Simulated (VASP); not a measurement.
Write the native input for VASP 6.6.1 that does the following.

* Task: single point
* Functional: PBEsol
* Dispersion: D3(BJ)
* Potentials or basis: VASP PAW PBE potentials, release 64 (Br, K_sv)
* Cutoff: 520 eV
* k mesh: 7 × 7 × 7
* Occupations: tetrahedron
* Spin: non-collinear spin, zero start, spin-orbit coupling
* Starting moments: [[0.0, 0.0, 0.0], [0.0, 0.0, 0.0]] μB
* Dipole correction: no
* Further INCAR settings: ALGO = Normal; EDIFF = 1e-06; NBANDS = 28

The structure of KBr lies in POSCAR:

```
KBr
1.0
    0.0000000000      3.3000000000      3.3000000000
    3.3000000000      0.0000000000      3.3000000000
    3.3000000000      3.3000000000      0.0000000000
Br K
1 1
Direct
    0.5000000000      0.5000000000      0.5000000000
    0.0000000000      0.0000000000      0.0000000000
```

The input as run:

INCAR

```
SYSTEM = KBr
PREC = Accurate
ENCUT = 520
EDIFF = 1E-6
ISMEAR = -5
SIGMA = 0.05
LREAL = .False.
LASPH = .True.
NELM = 150
ALGO = Normal
ISIF = 2
LWAVE = .False.
LCHARG = .True.
MAGMOM = 0 0 0 0 0 0
LORBIT = 11
LSORBIT = .True.
GGA_COMPAT = .False.
LORBMOM = .True.
GGA = PS
IVDW = 12
LVHAR = .True.
NBANDS = 28
```

KPOINTS

```
Automatic mesh
0
Gamma
  7 7 7
  0 0 0
```

Potentials or basis: VASP PAW PBE potentials, release 64 (Br, K_sv).

Run with:

```sh
$ cat potpaw_PBE.64/Br/POTCAR potpaw_PBE.64/K_sv/POTCAR > POTCAR
$ mpirun -np 1 vasp_ncl > vasp.out
```

It gave:

| Quantity | Value |
| --- | --- |
| Pressure | -1.2 GPa |
| Net moment | 0.00 μB per cell |
| Valence electrons inside the program's atomic spheres | Br 4.87; K 7.55 |
| Dispersion energy per atom | -0.206 eV |

Caveat: the PAW data sets were made with another functional, which shifts forces and pressure a little.

Wall time 50 s on 1 thread of Intel(R) Xeon(R) 6975P-C (Granite Rapids), with other jobs on the host, peak memory 0.41 GiB.
